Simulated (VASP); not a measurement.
# MgO (Fm-3m) in VASP: single point with PBE

Aim: the single point of MgO with PBE.

Program: VASP 6.6.1. These are calculated values, not measurements. Logs are shortened: lines on timing, memory, paths and dates and some standing lists are left out, and cuts for length are marked.

## Step 1: The cell of the first run

It takes space group Fm-3m (No. 225, cubic). Conventional cell: a = 4.212 Å, b = 4.212 Å, c = 4.212 Å, α = 90.00°, β = 90.00°, γ = 90.00°. Mg (site symmetry m-3m) has 6 O at 2.11 Å within 2.8 Å. Within 2.8 Å of O (site symmetry m-3m) lie 6 Mg at 2.11 Å.

## Step 2: Single point, PBE

The input, INCAR:

```
SYSTEM = MgO
PREC = Accurate
ENCUT = 600
EDIFF = 1E-6
ISMEAR = 0
SIGMA = 0.01
LREAL = .False.
LASPH = .True.
NELM = 120
ALGO = Normal
ISIF = 2
LWAVE = .False.
LCHARG = .False.
GGA = PE
NBANDS = 16
GGA_COMPAT = .False.
```

The input, KPOINTS:

```
Automatic mesh
0
Gamma
  8 8 6
  0 0 0
```

The input, POSCAR:

```
MgO
1.0
    2.9783337624      0.0000000000      0.0000000000
    0.0000000000      2.9783337624      0.0000000000
    0.0000000000      0.0000000000      4.2120000000
Mg O
2 2
Direct
    0.0000000000      0.0000000000      0.0000000000
    0.5000000000      0.5000000000      0.5000000000
    0.5000000000      0.5000000000      0.0000000000
    0.0000000000      0.0000000000      0.5000000000
```

Potentials or basis: VASP PAW PBE potentials, release 64 (Mg, O).

On the command line:

```bash
> cat potpaw_PBE.64/Mg/POTCAR potpaw_PBE.64/O/POTCAR > POTCAR
> mpirun -np 1 vasp_std > vasp.out
```

OUTCAR:

```text
SYSTEM = MgO
   PREC = Accurate
   ENCUT = 600
   EDIFF = 1E-6
   ISMEAR = 0
   LREAL = .False.
   LASPH = .True.
   NELM = 120
   ISIF = 2
   GGA = PE

 ion  position               nearest neighbor table
   1  0.000  0.000  0.000-   4 2.11   4 2.11   3 2.11   3 2.11   3 2.11   3 2.11   2 2.98   2 2.98
                             2 2.98   2 2.98   2 2.98   2 2.98   2 2.98   2 2.98
   2  0.500  0.500  0.500-   3 2.11   3 2.11   4 2.11   4 2.11   4 2.11   4 2.11   1 2.98   1 2.98
                             1 2.98   1 2.98   1 2.98   1 2.98   1 2.98   1 2.98
   3  0.500  0.500  0.000-   2 2.11   2 2.11   1 2.11   1 2.11   1 2.11   1 2.11
   4  0.000  0.000  0.500-   1 2.11   1 2.11   2 2.11   2 2.11   2 2.11   2 2.11

  LATTYP: Found a simple tetragonal cell.
 ALAT       =     2.9783337624
 C/A-ratio  =     1.4142135624

  Lattice vectors:

 A1 = (   2.9783337624,   0.0000000000,   0.0000000000)
 A2 = (   0.0000000000,   2.9783337624,   0.0000000000)
 A3 = (   0.0000000000,   0.0000000000,   4.2120000000)

Analysis of symmetry for initial positions (statically):
=====================================================================
 Subroutine PRICEL returns following result:

  LATTYP: Found a face centered cubic cell.
 ALAT       =     4.2120000000

  Lattice vectors:

 A1 = (  -1.4891668812,  -1.4891668812,  -2.1060000000)
 A2 = (   1.4891668812,  -1.4891668812,  -2.1060000000)
 A3 = (   0.0000000000,  -2.9783337624,   0.0000000000)

   2 primitive cells build up your supercell.

 Routine SETGRP: Setting up the symmetry group for a
 simple tetragonal supercell.

 Subroutine GETGRP returns: Found 16 space group operations
 (whereof 16 operations were pure point group operations)
 out of a pool of 16 trial point group operations.

The static configuration has the point symmetry D_4h.

Analysis of symmetry for dynamics (positions and initial velocities):
=====================================================================
 Subroutine PRICEL returns following result:

  LATTYP: Found a face centered cubic cell.
 ALAT       =     4.2120000000

  Lattice vectors:

 A1 = (  -1.4891668812,  -1.4891668812,  -2.1060000000)
 A2 = (   1.4891668812,  -1.4891668812,  -2.1060000000)
 A3 = (   0.0000000000,  -2.9783337624,   0.0000000000)

   2 primitive cells build up your supercell.

 Routine SETGRP: Setting up the symmetry group for a
 simple tetragonal supercell.

 Subroutine GETGRP returns: Found 16 space group operations
 (whereof 16 operations were pure point group operations)
 out of a pool of 16 trial point group operations.

The dynamic configuration has the point symmetry D_4h.

 Subroutine INISYM returns: Found 16 space group operations
 (whereof 16 operations are pure point group operations),
 and found     2 'primitive' translations

----------------------------------------------------------------------------------------

                                     Primitive cell

  volume of cell :      18.6812

  direct lattice vectors                    reciprocal lattice vectors
    -1.489166881 -1.489166881 -2.106000000    -0.335758206  0.000000000 -0.237416904
     1.489166881 -1.489166881 -2.106000000     0.335758206  0.000000000 -0.237416904
     0.000000000 -2.978333762  0.000000000     0.000000000 -0.335758206  0.237416904

  length of vectors
     2.978333762  2.978333762  2.978333762     0.411218140  0.411218140  0.411218140

  position of ions in fractional coordinates (direct lattice)
     0.000000000  0.000000000  0.000000000
     0.500000000  0.500000000  0.500000000

  ion indices of the primitive-cell ions
   primitive index   ion index
                 1           1
                 2           4

----------------------------------------------------------------------------------------

 KPOINTS: Automatic mesh

Automatic generation of k-mesh.
 Grid dimensions read from file:
 generate k-points for:    8    8    6

 Generating k-lattice:

  Cartesian coordinates                     Fractional coordinates (reciprocal lattice)
     0.041969776  0.000000000  0.000000000     0.125000000  0.000000000  0.000000000
     0.000000000  0.041969776  0.000000000     0.000000000  0.125000000  0.000000000
     0.000000000  0.000000000  0.039569484     0.000000000  0.000000000  0.166666667

  Length of vectors
     0.041969776  0.041969776  0.039569484

  Shift w.r.t. Gamma in fractional coordinates (k-lattice)
     0.000000000  0.000000000  0.000000000

 Subroutine IBZKPT returns following result:
 ===========================================

 Found     60 irreducible k-points:

 Following reciprocal coordinates:
            Coordinates               Weight
  0.000000  0.000000  0.000000      1.000000
  0.125000  0.000000  0.000000      4.000000
  0.250000  0.000000  0.000000      4.000000
  0.375000  0.000000  0.000000      4.000000
  0.500000  0.000000  0.000000      2.000000
  0.125000  0.125000  0.000000      4.000000
[... 16 lines left out ...]
  0.375000  0.125000  0.166667     16.000000
  0.500000  0.125000  0.166667      8.000000
 [... further k-points ...]
   k-points           NKPTS =     60   k-points in BZ     NKDIM =     60   number of bands    NBANDS=     16
   number of dos      NEDOS =    301   number of ions     NIONS =      4
   total plane-waves  NPLWV =  20736
   dimension x,y,z NGX =    24 NGY =   24 NGZ =   36
   dimension x,y,z NGXF=    48 NGYF=   48 NGZF=   72
   ions per type =               2   2
   NGX,Y,Z   is equivalent  to a cutoff of  13.40, 13.40, 14.21 a.u.
   NGXF,Y,Z  is equivalent  to a cutoff of  26.79, 26.79, 28.42 a.u.
 SYSTEM =  MgO
   PREC   = accura    normal or accurate (medium, high low for compatibility)
   ISTART =      0    job   : 0-new  1-cont  2-samecut
   ICHARG =      2    charge: 1-file 2-atom 10-const
   ISPIN  =      1    spin polarized calculation?
   LNONCOLLINEAR =      F non collinear calculations
   LSORBIT =      F    spin-orbit coupling
   LASPH  =      T    aspherical Exc in radial PAW
   ENCUT  =  600.0 eV  44.10 Ry    6.64 a.u.   5.95  5.95  8.41*2*pi/ulx,y,z
   NELM   =    120;   NELMIN=  2; NELMDL= -5     # of ELM steps
   EDIFF  = 0.1E-05   stopping-criterion for ELM
   LREAL  =      F    real-space projection
   EDIFFG = 0.1E-04   stopping-criterion for IOM
   NSW    =      0    number of steps for IOM
   IBRION =     -1    ionic relax: 0-MD 1-quasi-New 2-CG
   NFREE  =      0    steps in history (QN), initial steepest desc. (CG)
   ISIF   =      2    stress and relaxation
   ISYM   =      2    0-nonsym 1-usesym 2-fastsym
   POTIM  = 0.5000    time-step for ionic-motion
   TEBEG  =    0.0;   TEEND  =   0.0 temperature during run
   PSTRESS=    0.0 pullay stress
   NELECT =      16.0000    total number of electrons
   NUPDOWN=      -1.0000    fix difference up-down
   EMIN   =  10.00;   EMAX   =-10.00  energy-range for DOS
   EFERMI =   0.00;   METHOD = LEGACY
   ISMEAR =     0;   SIGMA  =   0.01  broadening in eV -4-tet -1-fermi 0-gaus
   EFERMI_NEDOS =   21; number of points for ismear=-14 and -15
   IALGO  =     38    algorithm
   IMIX   =      4    mixing-type and parameters
     AMIX     =   0.40;   BMIX     =  1.00
     AMIX_MAG =   1.60;   BMIX_MAG =  1.00
  volume/ion in A,a.u.               =       9.34        63.03
  Fermi-wavevector in a.u.,A,eV,Ry     =   1.233966  2.331857 20.717205  1.522672
  Thomas-Fermi vector in A             =   2.368675
   LORBIT       =      0    0 simple, 1 ext, 2 COOP (PROOUT), +10 PAW based schemes
   GGA     = PE    functional components
   LHFCALC =     F    Hartree Fock is set to
   AEXX    =    0.0000 exact exchange contribution
   IVDW    =     0    specifies the selected vdW correction
   LEPSILON=     F    determine dielectric tensor
   LRPA    =     F    only Hartree local field effects (RPA)
 non-spin polarized calculation
 Gauss-broadening in eV      SIGMA  =   0.01
  energy-cutoff  :      600.00
  volume of cell :       37.36
 maximum number of plane-waves:      1272
 NGX is ok and might be reduce to    24

 number of electron      15.9999995 magnetization

 Free energy of the ion-electron system (eV)
  ---------------------------------------------------
  ext. energy  EPLUGINS =         0.00000000
  ---------------------------------------------------
  free energy    TOTEN  =       -23.81782450 eV

  energy without entropy =      -23.81782450  energy(sigma->0) =      -23.81782450

 E-fermi :   3.2767     XC(G=0): -11.0785

 val. band max:        3.1855826584   @ k =   0.0000   0.0000   0.0000
 cond. band min:       7.9134536453   @ k =   0.0000   0.0000   0.0000
 fundamental gap:      4.7278709869
 Fermi energy:         3.2767351062

 k-point     1 :       0.0000    0.0000    0.0000
  band No.  band energies     occupation
      1     -14.0772      2.00000
      2     -12.5355      2.00000
      3      -0.8984      2.00000
      4       1.8374      2.00000
      5       1.8374      2.00000
      6       3.1856      2.00000
[... 8 lines left out ...]
     15      18.9878      0.00000
     16      22.1586      0.00000

 k-point     2 :       0.1250    0.0000    0.0000
  band No.  band energies     occupation
      1     -13.9673      2.00000
      2     -12.5225      2.00000
      3      -0.7471      2.00000
      4       1.3852      2.00000
      5       1.8905      2.00000
      6       2.5409      2.00000
[... 8 lines left out ...]
     15      19.2497      0.00000
     16      21.7710      0.00000

 k-point     3 :       0.2500    0.0000    0.0000
  band No.  band energies     occupation
      1     -13.6658      2.00000
      2     -12.5190      2.00000
      3      -0.3081      2.00000
      4       0.4770      2.00000
      5       1.3154      2.00000
      6       2.0421      2.00000
[... 8 lines left out ...]
     15      20.0349      0.00000
     16      21.3080      0.00000

 k-point     4 :       0.3750    0.0000    0.0000
  band No.  band energies     occupation
      1     -13.2565      2.00000
      2     -12.6111      2.00000
      3      -0.2117      2.00000
      4       0.2490      2.00000
      5       0.3687      2.00000
      6       2.0054      2.00000
[... 8 lines left out ...]
     15      20.8260      0.00000
     16      21.1061      0.00000

 k-point     5 :       0.5000    0.0000    0.0000
  band No.  band energies     occupation
      1     -12.8663      2.00000
      2     -12.8663      2.00000
      3      -0.3109      2.00000
      4      -0.3109      2.00000
      5       1.1880      2.00000
      6       1.1880      2.00000
[... 8 lines left out ...]
     15      20.7097      0.00000
     16      20.7097      0.00000

 k-point     6 :       0.1250    0.1250    0.0000
  band No.  band energies     occupation
      1     -13.8622      2.00000
      2     -12.5092      2.00000
      3      -0.5983      2.00000
      4       1.2870      2.00000
      5       1.6211      2.00000
      6       2.1517      2.00000
[... 8 lines left out ...]
     15      19.5049      0.00000
     16      20.5166      0.00000
[... 267 lines left out ...]
 k-point    21 :       0.1250    0.1250    0.1667
  band No.  band energies     occupation
      1     -13.7725      2.00000
      2     -12.5990      2.00000
      3      -0.5484      2.00000
      4       1.3796      2.00000
      5       1.7068      2.00000
      6       1.7739      2.00000
[... 8 lines left out ...]
     15      19.7385      0.00000
     16      20.6124      0.00000

 k-point    22 :       0.2500    0.1250    0.1667
  band No.  band energies     occupation
      1     -13.4979      2.00000
      2     -12.5668      2.00000
      3      -0.3919      2.00000
      4       0.7850      2.00000
      5       0.8201      2.00000
      6       1.8686      2.00000
[... 8 lines left out ...]
     15      19.9061      0.00000
     16      20.0439      0.00000

 k-point    23 :       0.3750    0.1250    0.1667
  band No.  band energies     occupation
      1     -13.1338      2.00000
      2     -12.6098      2.00000
      3      -0.5921      2.00000
      4      -0.1377      2.00000
      5       0.9469      2.00000
      6       2.0940      2.00000
[... 8 lines left out ...]
     15      19.9983      0.00000
     16      20.2882      0.00000

 k-point    24 :       0.5000    0.1250    0.1667
  band No.  band energies     occupation
      1     -12.8031      2.00000
      2     -12.8031      2.00000
      3      -0.6371      2.00000
      4      -0.6371      2.00000
      5       1.5699      2.00000
      6       1.5699      2.00000
[... 8 lines left out ...]
     15      20.2792      0.00000
     16      20.2792      0.00000

 [... further k-points ...]

------------------------ aborting loop because EDIFF is reached ----------------------------------------

  FORCE on cell =-STRESS in cart. coord.  units (eV):
  Direction    XX          YY          ZZ          XY          YZ          ZX
  --------------------------------------------------------------------------------------
  -------------------------------------------------------------------------------------
  Total        0.8586991      0.8586991      0.8583738      0.0000000      0.0000000      0.0000000
  in kB       36.8227726     36.8227726     36.8088220      0.0000000      0.0000000      0.0000000
  external PRESSURE =      36.8181224 kB  Pullay stress =       0.0000000 kB

 VOLUME and BASIS-vectors are now :
 -----------------------------------------------------------------------------
  energy-cutoff  :      600.00
  volume of cell :       37.36
      direct lattice vectors                 reciprocal lattice vectors
     2.978333762  0.000000000  0.000000000     0.335758206  0.000000000  0.000000000
     0.000000000  2.978333762  0.000000000     0.000000000  0.335758206  0.000000000
     0.000000000  0.000000000  4.212000000     0.000000000  0.000000000  0.237416904

 POSITION                                       TOTAL-FORCE (eV/Angst)
 -----------------------------------------------------------------------------------
      0.00000      0.00000      0.00000        -0.000000     -0.000000      0.000000
      1.48917      1.48917      2.10600        -0.000000     -0.000000      0.000000
      1.48917      1.48917      0.00000         0.000000      0.000000     -0.000000
      0.00000      0.00000      2.10600        -0.000000     -0.000000      0.000000
 -----------------------------------------------------------------------------------
    total drift:                                0.000000     -0.000000     -0.000000

  FREE ENERGIE OF THE ION-ELECTRON SYSTEM (eV)
  ---------------------------------------------------
  free  energy   TOTEN  =       -23.8178245037 eV

  energy  without entropy=      -23.8178245037  energy(sigma->0) =      -23.81782450
```

It used 23 s of CPU time on 1 thread of Intel(R) Xeon(R) Processor (Emerald Rapids), on a shared host.

Results:

* Free energy: -23.8178 eV
* Pressure: 3.7 GPa
* Band gap on the k mesh: 4.73 eV

Caveat: the cell stands under pressure.
